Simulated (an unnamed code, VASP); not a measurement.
Two plane-wave programs on BAs

```xyz
2
Lattice="0.0000 2.3805 2.4137 2.3805 0.0000 2.4137 2.3805 2.3805 0.0000" Properties=species:S:1:pos:R:3 pbc="T T T"
B     0.0000    0.0000    0.0000
As    1.1903    1.1903    1.2069
```

Change from the starting cell: strained cell.

Alike in both runs: functional PBE; k mesh 8 × 8 × 8; occupations gaussian, width 0.02 eV; no spin polarisation.

The unnamed code relaxed the structure, and its values are those at the end. VASP's run is a single point on that final structure, the one shown.

|  | VASP | unnamed code |
| --- | --- | --- |
| version | VASP 6.6.1 | unnamed code |
| potentials or method | VASP PAW PBE potentials, release 64 (B, As) | scalar-relativistic, plane waves, PAW |
| plane-wave cutoff (eV) | 500 | 420 |
| valence electrons in the cell | 8 | 18 |

|  | VASP | unnamed code | unnamed code less VASP |
| --- | --- | --- | --- |
| gap on the k mesh at the Fermi level (eV) | 1.09 | 1.10 | +0.009 |
| least direct gap on the mesh (eV) | 3.20 | 3.20 | +0.003 |
| pressure (GPa) | 2.9 | 2.2 | -0.65 |

With one functional, cell and mesh, what is left measures potentials, basis and numerics. VASP's potentials hold 8 valence electrons a cell and the unnamed code's 18, so a difference there can come from the potentials and not from the codes. The unnamed code's warnings: stress scf threshold loose.

Cost of the runs:

- unnamed code: 4.1 s of wall time on 3 threads of an Intel Xeon at 2.6 GHz (Ice Lake), started by `dft run input.yaml --threads 3 --pin off --max-ram 6144MiB --backend cpu --events-out ev --progress --plain --runs-dir out`.

Each time is that of a single run on a host shared with other jobs, which can slow it. The unnamed code's time covers its whole relaxation. The unnamed code was a development build. These times show the scale of the cost.
